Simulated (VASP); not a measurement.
A run of VASP 6.6.1 is set up as follows.

INCAR

```
SYSTEM = Hf3N2
PREC = Accurate
ENCUT = 520
EDIFF = 1E-6
ISMEAR = 0
SIGMA = 0.1
LREAL = .False.
LASPH = .True.
NELM = 60
ALGO = Normal
ISIF = 2
LWAVE = .False.
LCHARG = .False.
GGA = PS
NBANDS = 28
```

File KPOINTS:

```
regular mesh
0
Gamma
  12 12 12
  0 0 0
```

The input POSCAR:

```
Hf3N2
1.0
    1.5966746458      0.9896016929      7.4248880492
   -1.5966746458      0.9896016929      7.4248880492
    0.0000000000     -1.7699338301      7.3998610071
Hf N
3 2
Direct
    0.7759462891      0.7759462891      0.7853488230
    0.2240537109      0.2240537109      0.2146511770
    0.0000000000      0.0000000000      0.0000000000
    0.6123698408      0.6123698408      0.6070248941
    0.3876301592      0.3876301592      0.3929751059
```

Potentials or basis: VASP PAW PBE potentials, release 64 (Hf_pv, N).

Launch:

```bash
$ cat potpaw_PBE.64/Hf_pv/POTCAR potpaw_PBE.64/N/POTCAR > POTCAR
$ mpirun -np 1 vasp_std > vasp.out
```

(1) Predict the pressure.

(2) What does it give for the band gap on the k mesh?

(3) What does it give for the largest force?

## Answers

(1) 8.7 GPa.

(2) zero (band 20 reaches 7.53 eV, above the bottom of band 21 at 6.58 eV).

(3) 0.075 eV/Å.

Caveat: the cell differs from its parent crystal (strain along c alone, the other axes held: -4.0 %, then relaxed in part); the PAW data sets were made with another functional, which shifts forces and pressure a little; spin-orbit coupling is left out, which moves the levels of the heavy elements.

Timing: the PBEsol single point behind this (5 atoms in its input) took 34 min of wall time on one MPI rank of Intel Xeon 6975P-C (Granite Rapids). The host was shared, so the time is rough.
